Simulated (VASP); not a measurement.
Write the native input for VASP 6.6.1 that does the following.

```yaml
Task: single point
Functional: r2SCAN
Potentials_or_basis: VASP PAW PBE potentials, release 64 (W_sv, Rh_sv_GW, P)
Cutoff: 680 eV
k_mesh: 7 × 7 × 7
Occupations: gaussian, width 0.0137 eV
Spin: no spin polarisation
Hubbard_terms: Rh d U = 3.86 eV, J = 0.7 eV
Dipole_correction: no
LDAUTYPE: 1
Hund's_J: 0.7
Further_INCAR_settings: ALGO = Normal; EDIFF = 1e-06; NBANDS = 37
```

P2Rh2W:

```
W Rh P
1.0
     0.00000    3.59159    0.00000
     3.59159    0.00000    0.00000
     1.79579    1.79579   -6.00416
W Rh P
1 2 2
Direct
  0.00000 0.00000 0.00000
  0.75000 0.25000 0.50000
  0.25000 0.75000 0.50000
  0.36000 0.36000 0.28000
  0.64000 0.64000 0.72000
```

These files were run (other wordings do the same):

POSCAR

```
P2Rh2W
1.0
    0.0000000000      3.5915870000      0.0000000000
    3.5915870000      0.0000000000      0.0000000000
    1.7957930000      1.7957930000     -6.0041640000
W Rh P
1 2 2
Direct
    0.0000000000      0.0000000000      0.0000000000
    0.7500000000      0.2500000000      0.5000000000
    0.2500000000      0.7500000000      0.5000000000
    0.3600000000      0.3600000000      0.2800000000
    0.6400000000      0.6400000000      0.7200000000
```

INCAR.step1

```
SYSTEM = P2Rh2W
ALGO = Normal
EDIFF = 1E-5
ENCUT = 680
GGA = PE
GGA_COMPAT = .False.
ISMEAR = 0
LASPH = .True.
LCHARG = .False.
LDAU = .True.
LDAUJ = 0 0.7 0
LDAUL = -1 2 -1
LDAUTYPE = 1
LDAUU = 0 3.86 0
LMAXMIX = 4
LREAL = .False.
LWAVE = .True.
NBANDS = 37
NELM = 200
PREC = Accurate
SIGMA = 0.0137
```

INCAR.step2

```
SYSTEM = P2Rh2W
ALGO = Normal
EDIFF = 1E-6
ENCUT = 680
GGA_COMPAT = .False.
ISIF = 2
ISMEAR = 0
ISTART = 1
LASPH = .True.
LCHARG = .False.
LDAU = .True.
LDAUJ = 0 0.7 0
LDAUL = -1 2 -1
LDAUPRINT = 1
LDAUTYPE = 1
LDAUU = 0 3.86 0
LMAXMIX = 4
LMIXTAU = .True.
LREAL = .False.
LWAVE = .False.
METAGGA = R2SCAN
NBANDS = 37
NELM = 200
PREC = Accurate
SIGMA = 0.0137
```

KPOINTS

```
k-points
0
Gamma
  7 7 7
  0 0 0
```

Potentials or basis: VASP PAW PBE potentials, release 64 (W_sv, Rh_sv_GW, P).

Command:

```bash
$ cat potpaw_PBE.64/W_sv/POTCAR potpaw_PBE.64/Rh_sv_GW/POTCAR potpaw_PBE.64/P/POTCAR > POTCAR
$ cp INCAR.step1 INCAR
$ mpirun -np 1 vasp_std > vasp.out
$ cp INCAR.step2 INCAR
$ mpirun -np 1 vasp_std > vasp.out
```

Results of the run:

| Quantity | Value |
| --- | --- |
| Pressure | 6.4 GPa |
| Largest force | 4.458 eV/Å |
| Band gap on the k mesh | zero (bands 29 and 30 overlap by 0.91 eV) |

Caveat: the stress differs along the axes, from -6 to 12 GPa; the PAW data sets were made with another functional, which shifts forces and pressure a little; spin-orbit coupling is left out, which moves the levels of the heavy elements; U without spin polarisation on a metal has little footing; the U is typed as a test and isn't derived for this compound.

Run time: 7.3 min on 1 thread of Intel(R) Xeon(R) Platinum 8488C (Sapphire Rapids), with other jobs on the host, peak memory 0.38 GiB.
